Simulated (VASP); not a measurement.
Set up this calculation in VASP 6.6.1, as the native input.

- Task: relaxation of shape and atoms at fixed volume
- Functional: PBE
- Potentials or basis: VASP PAW PBE potentials, release 64 (Co, Pt, O)
- Cutoff: 600 eV
- k mesh: 14 × 14 × 14
- Occupations: gaussian, width 0.05 eV
- Spin: no spin polarisation
- Dipole correction: no
- Further INCAR settings: ALGO = Normal; EDIFF = 1e-06; IBRION = 2; EDIFFG = -0.01; NSW = 60; ISIF = 4

The structure of CoPtO2 lies in POSCAR:

```
CoPtO2
1.0
    1.4174333988      0.8183555543      5.9296728976
   -1.4174333988      0.8183555543      5.9296728976
    0.0000000000     -1.6367111087      5.9296728976
Co Pt O
1 1 2
Direct
    0.5000000000      0.5000000000      0.5000000000
    0.0000000000      0.0000000000      0.0000000000
    0.8876551476      0.8876551476      0.8876551476
    0.1123448524      0.1123448524      0.1123448524
```

This cell differs from its parent crystal: volume scaled by 0.980.

The input as run:

INCAR

```
PREC = Accurate ; ENCUT = 600
EDIFF = 1E-6 ; ISMEAR = 0
SIGMA = 0.05 ; LREAL = False
LASPH = True ; NELM = 100
ALGO = Normal ; ISIF = 4
LWAVE = False ; LCHARG = False
GGA = PE ; IBRION = 2
NSW = 60 ; EDIFFG = -0.01
```

KPOINTS

```
regular mesh
0
Gamma
  14 14 14
```

Potentials or basis: VASP PAW PBE potentials, release 64 (Co, Pt, O).

Launch:

```console
$ cat potpaw_PBE.64/Co/POTCAR potpaw_PBE.64/Pt/POTCAR potpaw_PBE.64/O/POTCAR > POTCAR
$ mpirun -np 1 vasp_std > vasp.out
```

It gave:

```
Energy gained by relaxing : 0.3 meV/atom
Ionic steps               : 5
Pressure after relaxing   : 4.6 GPa
```

Caveat: an odd number of electrons without spin polarisation forces a metal; a magnetic or distorted state may lie lower; the run has no spin polarisation.

Run time: 40 min on 1 thread of Intel(R) Xeon(R) Platinum 8488C (Sapphire Rapids), on a shared host, peak memory 0.63 GiB.
